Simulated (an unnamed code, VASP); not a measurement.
One calculation of C, two programs

```xyz
12
Lattice="4.4687 0.0000 0.0000 0.0000 3.2810 0.0000 0.0000 0.0000 4.5864" Properties=species:S:1:pos:R:3 pbc="T T T"
C     1.3235    0.2638    0.2990
C     3.1452    3.0172    2.5922
C     3.5578    3.0172    0.2990
C     0.9109    0.2638    2.5922
C     4.4633    2.4301    2.8616
C     0.0054    0.8509    0.5684
C     2.2290    0.8509    2.8616
C     2.2398    2.4301    0.5684
C     2.1230    1.2603    4.2666
C     2.3457    2.0207    1.9734
C     4.3573    2.0207    4.2666
C     0.1114    1.2603    1.9734
```

Alike in both runs: task single point; functional PBE; k mesh 4 × 6 × 4; occupations gaussian, width 0.1 eV; collinear spin.

```csv
,VASP,unnamed code
version,VASP 6.6.1,unnamed code
potentials or method,"VASP PAW PBE potentials, release 64 (C)","scalar-relativistic, plane waves, PAW"
plane-wave cutoff (eV),600,420
valence electrons in the cell,48,48
```

|  | VASP | unnamed code | unnamed code less VASP |
| --- | --- | --- | --- |
| gap on the k mesh at the Fermi level (eV) | none | none | - |
| rms of the force components (eV/Å) | 0.311 | 0.302 | -0.0085 |
| net moment per atom (μB) | 0.00 | 0.00 | 0.000 |

Atom by atom the forces differ by 0.020 eV/Å (rms over components). A gap of «none» marks a metal or a gap that the smearing closes. The functional is the same, so the differences come from potentials, cutoffs and numerics. The unnamed code's warnings: seeded moment not kept.

Run times:

- unnamed code: 37 s of wall time on 1 thread of an Arm Neoverse V1, started by `dft run input.yaml --threads 1 --pin off --max-ram 2560MiB --backend cpu --events-out ev --progress --plain --runs-dir out`.

Each run was timed once on a host shared with other jobs, which can slow it. A run may also have computed things that aren't shown. The unnamed code was a development build. These times show the scale of the cost.
